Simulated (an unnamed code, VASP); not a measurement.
**Two plane-wave programs on Zr3O**

INCAR

```
SYSTEM = Zr3O
ALGO = Normal
EDIFF = 1E-6
ENCUT = 520
GGA = PS
ISIF = 2
ISMEAR = 0
LASPH = .True.
LCHARG = .False.
LREAL = .False.
LWAVE = .False.
NBANDS = 52
NELM = 80
PREC = Accurate
SIGMA = 0.15
```

KPOINTS

```
k-points
0
Gamma
  9 9 8
  0 0 0
```

The input POSCAR:

```
Zr3O
1.0
    5.3613299101      0.0000000000      0.0000000000
   -2.6806649551      4.6430479003      0.0000000000
    0.0000000000      0.0000000000      5.5934754953
Zr O
6 2
Direct
    0.3663331157      0.0000000000      0.0000000000
    0.3663331157      0.3663331157      0.5000000000
    0.0000000000      0.3663331157      0.0000000000
    0.6336668843      0.0000000000      0.5000000000
    0.6336668843      0.6336668843      0.0000000000
    0.0000000000      0.6336668843      0.5000000000
    0.3333333333      0.6666666667      0.2500000000
    0.6666666667      0.3333333333      0.7500000000
```

Input for the unnamed code:

```yaml
crystal:
  lattice:
    - [5.3613299101, 0.0, 0.0]
    - [-2.6806649551, 4.6430479003, 0.0]
    - [0.0, 0.0, 5.5934754953]
  atoms:
    - { symbol: Zr, position: [0.3663331157, 0.0, 0.0] }
    - { symbol: Zr, position: [0.3663331157, 0.3663331157, 0.5] }
    - { symbol: Zr, position: [0.0, 0.3663331157, 0.0] }
    - { symbol: Zr, position: [0.6336668843, 0.0, 0.5] }
    - { symbol: Zr, position: [0.6336668843, 0.6336668843, 0.0] }
    - { symbol: Zr, position: [0.0, 0.6336668843, 0.5] }
    - { symbol: O, position: [0.3333333333, 0.6666666667, 0.25] }
    - { symbol: O, position: [0.6666666667, 0.3333333333, 0.75] }
basis:
  ecutwfc: 520.0
kpoints:
  mp_grid: { grid: [9, 9, 8] }
hamiltonian:
  xc: pbesol
  pseudopotentials: { kind: paw, paw: { folder: soft_1 } }
scf:
  occupations: { method: gaussian, width: 0.15 }
output:
  forces: true
  stress: true
  eigenvalues: true
```

Alike in both runs: task single point; functional PBEsol; k mesh 9 × 9 × 8; occupations gaussian, width 0.15 eV; no spin polarisation.

|  | VASP | unnamed code |
| --- | --- | --- |
| version | VASP 6.6.1 | unnamed code |
| potentials or method | VASP PAW PBE potentials, release 64 (Zr_sv, O) | scalar-relativistic, plane waves, PAW |
| plane-wave cutoff (eV) | 520 | 520 |
| valence electrons in the cell | 84 | 84 |

```csv
,VASP,unnamed code,unnamed code less VASP
gap on the k mesh at the Fermi level (eV),none,none,-
pressure (GPa),5.9,5.7,-0.19
"traceless stress, the component that is largest in VASP (GPa)",-8.54,-8.54,-0.007
rms of the force components (eV/Å),0.811,0.802,-0.0083
```

VASP's potentials were made for PBE, not for PBEsol, and the unnamed code warns of the same on its side. Atom by atom the forces differ by 0.008 eV/Å (rms over components). A gap of «none» marks a metal or a gap that the smearing closes. With one functional, cell and mesh, what is left measures potentials, basis and numerics.

Run times:

|  | unnamed code | VASP |
| --- | --- | --- |
| wall time | 9.1 s | not given |
| run on | 4 threads | 1 core |
| processor | Intel Xeon Platinum 8375C (Ice Lake) | Intel Xeon 6975P-C (Granite Rapids) |
| launch command | `dft run input.yaml --threads 4 --pin off --max-ram 8192MiB --backend cpu --events-out ev --progress --plain --runs-dir out` | `mpirun -np 1 vasp_std > vasp.out` |

Each run was timed once on a host shared with other jobs, which can slow it. A run may also have computed things that aren't shown. The unnamed code was a development build.
